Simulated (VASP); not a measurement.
# Te: single point with PBEsol

Crystal: Te.

```
CELL_PARAMETERS angstrom
0.00000 2.66351 2.66351
2.66351 0.00000 2.66351
2.66351 2.66351 0.00000
ATOMIC_POSITIONS crystal
Te 0.87500 0.87500 0.87500
Te 0.12500 0.12500 0.12500
```

This isn't the form of Te at room conditions, which is trigonal, of chains.

- Program: VASP 6.6.1
- Task: single point
- Functional: PBEsol
- Potentials or basis: VASP PAW PBE potentials, release 64 (Te)
- Cutoff: 520 eV
- k mesh: 10 × 10 × 10
- Occupations: fermi-dirac, width 0.1 eV
- Spin: no spin polarisation

```
Pressure               : 157.4 GPa
Band gap on the k mesh : zero (bands 6 and 7 overlap by 3.81 eV)
```

Levels at points of the mesh, in eV from the Fermi level:
| k point | band 2 | band 3 | band 4 | band 5 | band 6 | band 7 | band 8 | band 9 | band 10 | band 11 |
| --- | --- | --- | --- | --- | --- | --- | --- | --- | --- | --- |
| (0.00, 0.00, 0.00) | -5.44 | -5.44 | -5.44 | -3.30 | -2.16 | -2.16 | -2.16 | 2.58 | 5.68 | 5.68 |
| (0.50, 0.00, 0.00) | -14.38 | -7.30 | -7.30 | -3.93 | -0.55 | -0.55 | 2.85 | 7.02 | 7.02 | 7.49 |
| (0.50, 0.50, 0.00) | -16.00 | -9.33 | -9.33 | -3.70 | -3.70 | 6.52 | 6.52 | 8.78 | 8.78 | 9.03 |

Run time: 13 s on 1 thread of Intel(R) Xeon(R) Platinum 8488C (Sapphire Rapids), on a shared host, peak memory 0.16 GiB.

Caveat: the cell stands under pressure; the PAW data sets were made with another functional, which shifts forces and pressure a little; spin-orbit coupling is left out, which moves the levels of the heavy elements.
